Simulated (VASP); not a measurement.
A run of VASP 6.6.1:

INCAR

```
PREC     = Accurate       # precision mode
ENCUT    = 500            # plane-wave cutoff, eV
EDIFF    = 1E-6           # SCF threshold, eV
ISMEAR   = 0              # smearing method
SIGMA    = 0.01           # smearing width, eV
LREAL    = F              # projectors in reciprocal space
LASPH    = T              # aspherical terms in the spheres
NELM     = 120            # most SCF steps
ALGO     = Normal         # electronic algorithm
ISIF     = 2              # what is computed and relaxed
LWAVE    = F              # write WAVECAR
LCHARG   = F              # write CHGCAR
GGA      = CA             # functional
NBANDS   = 11             # bands
GGA_COMPAT= F
```

The input KPOINTS:

```
regular mesh
0
Gamma
  8 8 8
```

The input POSCAR:

```
BP
1.0
    0.0000000000      2.2453831324      2.2453831324
    2.2453831324      0.0000000000      2.2453831324
    2.2453831324      2.2453831324      0.0000000000
B P
1 1
Direct
    0.0022267915      0.0022267915      0.0022267915
    0.7500000000      0.7500000000      0.7500000000
```

Potentials or basis: VASP PAW LDA potentials, release 64 (B, P).

Run with:

```sh
$ cat potpaw_LDA.64/B/POTCAR potpaw_LDA.64/P/POTCAR > POTCAR
$ mpirun -np 1 vasp_std > vasp.out
```

Hardware: 1 thread of Intel Xeon 8259CL (shared host).

Q: How long does it take, and how much memory?

A: Run time: 14 s on 1 thread of Intel Xeon 8259CL, with other jobs on the host, peak memory 0.13 GiB. Counts: scf iterations 12, k points 65.
